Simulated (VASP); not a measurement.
Here is a VASP 6.6.1 calculation.

Contents of INCAR:

```
PREC = Accurate ; ENCUT = 600
EDIFF = 1E-6 ; ISMEAR = 0
SIGMA = 0.2 ; LREAL = F
LASPH = T ; NELM = 120
ALGO = Normal ; ISIF = 2
LWAVE = F ; LCHARG = T
GGA = PE ; LELF = T
LVHAR = T ; NBANDS = 38
GGA_COMPAT = F
```

KPOINTS

```
regular mesh
0
Gamma
  3 3 3
```

POSCAR

```
Sn4C
1.0
    7.5315964198      0.0000000000      0.0000000000
    0.0000000000      7.5315964198      0.0000000000
    0.0000000000      0.0000000000      3.3514426873
Sn C
4 1
Direct
    0.5000000000      0.7676052905      0.0000000000
    0.5000000000      0.2323947095      0.0000000000
    0.2323947095      0.5000000000      0.0000000000
    0.7676052905      0.5000000000      0.0000000000
    0.5000000000      0.5000000000      0.5000000000
```

Potentials or basis: VASP PAW PBE potentials, release 64 (Sn_d, C).

The run is started by

```console
$ cat potpaw_PBE.64/Sn_d/POTCAR potpaw_PBE.64/C/POTCAR > POTCAR
$ mpirun -np 1 vasp_std > vasp.out
```

**Question.** What does it give for the pressure?

**Answer.** 0.1 GPa.

**Question.** What does it give for the largest force?

**Answer.** 0.011 eV/Å.

Forces on the atoms (eV/Å):
```
Sn   0.000  0.011  0.000
Sn   0.000 -0.011  0.000
Sn  -0.011  0.000  0.000
Sn   0.011  0.000  0.000
C    0.000  0.000  0.000
```

Caveat: the k points lie up to 0.62 Å⁻¹ apart, too coarse for converged energies and pressures of a metal.

The PBE single point behind this (5 atoms in its input) needed 64 s of wall time on one MPI rank of Intel Xeon 8481C. The host was shared with other jobs.
